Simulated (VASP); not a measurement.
Input of a VASP 6.6.1 run:

File INCAR:

```
PREC = Accurate ; ENCUT = 520
EDIFF = 1E-6 ; ISMEAR = 0
SIGMA = 0.02 ; LREAL = Auto
LASPH = True ; NELM = 80
ALGO = Normal ; ISIF = 2
LWAVE = False ; LCHARG = False
IBRION = 2 ; NSW = 80
EDIFFG = -0.02 ; NELECT = 136.0
KPAR = 2
```

The input KPOINTS:

```
Automatic mesh
0
Gamma
  2 2 2
  0.5 0.5 0.5
```

POSCAR

```
KSi32
1.0
   -5.4019422872     -5.4019422872      5.4019422872
    5.4019422872     -5.4019422872     -5.4019422872
    5.4019422872      5.4019422872      5.4019422872
Si K
32 1
Direct
    0.2500000000      0.7500000000      0.7500000000
    0.0000000000      0.7500000000      0.0000000000
    0.5000000000      0.5000000000      0.7500000000
    0.2500000000      0.5000000000      0.0000000000
    0.0000000000      0.5000000000      0.2500000000
    0.7500000000      0.7500000000      0.2500000000
    0.5000000000      0.7500000000      0.5000000000
    0.0000000000      0.0000000000      0.7500000000
    0.7500000000      0.2500000000      0.7500000000
    0.5000000000      0.2500000000      0.0000000000
    0.2500000000      0.2500000000      0.2500000000
    0.0000000000      0.2500000000      0.5000000000
    0.7500000000      0.5000000000      0.5000000000
    0.7500000000      0.0000000000      0.0000000000
    0.5000000000      0.0000000000      0.2500000000
    0.2500000000      0.0000000000      0.5000000000
    0.2500000000      0.7500000000      0.5000000000
    0.0000000000      0.7500000000      0.7500000000
    0.5000000000      0.5000000000      0.5000000000
    0.2500000000      0.5000000000      0.7500000000
    0.0000000000      0.5000000000      0.0000000000
    0.7500000000      0.7500000000      0.0000000000
    0.5000000000      0.7500000000      0.2500000000
    0.0000000000      0.0000000000      0.5000000000
    0.7500000000      0.2500000000      0.5000000000
    0.5000000000      0.2500000000      0.7500000000
    0.2500000000      0.2500000000      0.0000000000
    0.0000000000      0.2500000000      0.2500000000
    0.7500000000      0.5000000000      0.2500000000
    0.7500000000      0.0000000000      0.7500000000
    0.5000000000      0.0000000000      0.0000000000
    0.2500000000      0.0000000000      0.2500000000
    0.0036931719      0.0159680571      0.0127609351
```

Potentials or basis: VASP PAW LDA potentials, release 64 (Si, K_sv).

Command:

```console
$ cat potpaw_LDA.64/Si/POTCAR potpaw_LDA.64/K_sv/POTCAR > POTCAR
$ mpirun -np 4 vasp_std > vasp.out
```

(1) What does it give for the energy gained by relaxing?

## Answers

(1) 58.1 meV/atom.

Caveat: the cell carries a net charge on a neutralising background, which shifts energy and pressure; the cell differs from its parent crystal (with an interstitial atom).

Timing: the LDA relaxation behind this (33 atoms in its input) needed 12 min (wall time) on 4 MPI ranks of Intel Xeon Platinum 8488C (Sapphire Rapids). The host was shared with other jobs, which can slow a run.
